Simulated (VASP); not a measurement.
A run of VASP 6.6.1:

INCAR

```
PREC     = Accurate       # precision mode
ENCUT    = 600            # plane-wave cutoff, eV
EDIFF    = 1E-7           # SCF threshold, eV
ISMEAR   = 0              # smearing method
SIGMA    = 0.1            # smearing width, eV
LREAL    = False          # projectors in reciprocal space
LASPH    = True           # aspherical terms in the spheres
NELM     = 60             # most SCF steps
ALGO     = Normal         # electronic algorithm
ISIF     = 3              # what is computed and relaxed
LWAVE    = False          # write WAVECAR
LCHARG   = False          # write CHGCAR
GGA      = PE             # functional
IBRION   = 2              # ionic algorithm
NSW      = 90             # ionic steps
EDIFFG   = -0.04          # ionic threshold
```

The input KPOINTS:

```
regular mesh
0
Gamma
  6 6 6
```

Contents of POSCAR:

```
P
1.0
    5.6529868895      0.0000000000      0.0000000000
   -2.8264934447      4.8956302536      0.0000000000
    0.0000000000      0.0000000000      3.4655267453
P
3
Direct
    0.0000000000      0.0000000000      0.0000000000
    0.3333333333      0.6666666667      0.5000000000
    0.6666666667      0.3333333333      0.5000000000
```

Potentials or basis: VASP PAW PBE potentials, release 64 (P).

Launch:

```sh
$ cat potpaw_PBE.64/P/POTCAR > POTCAR
$ mpirun -np 1 vasp_std > vasp.out
```

Hardware: 1 thread of Intel(R) Xeon(R) 6975P-C (Granite Rapids) (shared host).

How long does it take, and how much memory?

It took 94 s on 1 thread of Intel(R) Xeon(R) 6975P-C (Granite Rapids) (shared host), peak memory 0.25 GiB. Counts: scf iterations 95, k points 28, ion steps 7.
